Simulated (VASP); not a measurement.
Input of a VASP 6.6.1 run:

File INCAR:

```
SYSTEM = Al4N3
  PREC = Accurate
  ENCUT = 600
  EDIFF = 1E-6
  ISMEAR = 0
  SIGMA = 0.2
  LREAL = .FALSE.
  LASPH = .TRUE.
  NELM = 120
  ALGO = Normal
  ISIF = 2
  LWAVE = .FALSE.
  LCHARG = .FALSE.
  GGA = PE
  NBANDS = 22
  GGA_COMPAT = .FALSE.
```

File KPOINTS:

```
Automatic mesh
0
G
  5 5 3
  0 0 0
```

Contents of POSCAR:

```
Al4N3
1.0
    1.7108492659     -4.9009196603      0.0948023319
    1.7108492659      4.9009196603      0.0948023319
   -0.0400074318      0.0000000000      6.0344754710
Al N
4 3
Direct
    0.6599494921      0.3659835496      0.7199859943
    0.6340164504      0.3400505079      0.2800140057
    0.3400505079      0.6340164504      0.2800140057
    0.3659835496      0.6599494921      0.7199859943
    0.5710767726      0.4289232274      0.0000000000
    0.4289232274      0.5710767726      0.0000000000
    0.5000000000      0.5000000000      0.5000000000
```

Potentials or basis: VASP PAW PBE potentials, release 64 (Al, N).

The run is started by

```sh
$ cat potpaw_PBE.64/Al/POTCAR potpaw_PBE.64/N/POTCAR > POTCAR
$ mpirun -np 1 vasp_std > vasp.out
```

Question: What does it give for the largest force?

Answer: 0.081 eV/Å.

Question: Predict the pressure.

Answer: 0.0 GPa.

Question: Predict the band gap on the k mesh.

Answer: Zero (an odd number of electrons rules out a gap without spin polarisation).

Stress tensor (GPa, compression positive):
```
-0.18  0.00 -0.08
 0.00  0.65  0.00
-0.08  0.00 -0.47
```

Caveat: the k points lie up to 0.39 Å⁻¹ apart, too coarse for converged energies and pressures of a metal; an odd number of electrons without spin polarisation forces a metal; a magnetic or distorted state may lie lower.

Timing: the PBE single point behind this (7 atoms in its input) took 70 s of wall time on one MPI rank of Intel Xeon 8481C. The host was shared, so the time is rough.
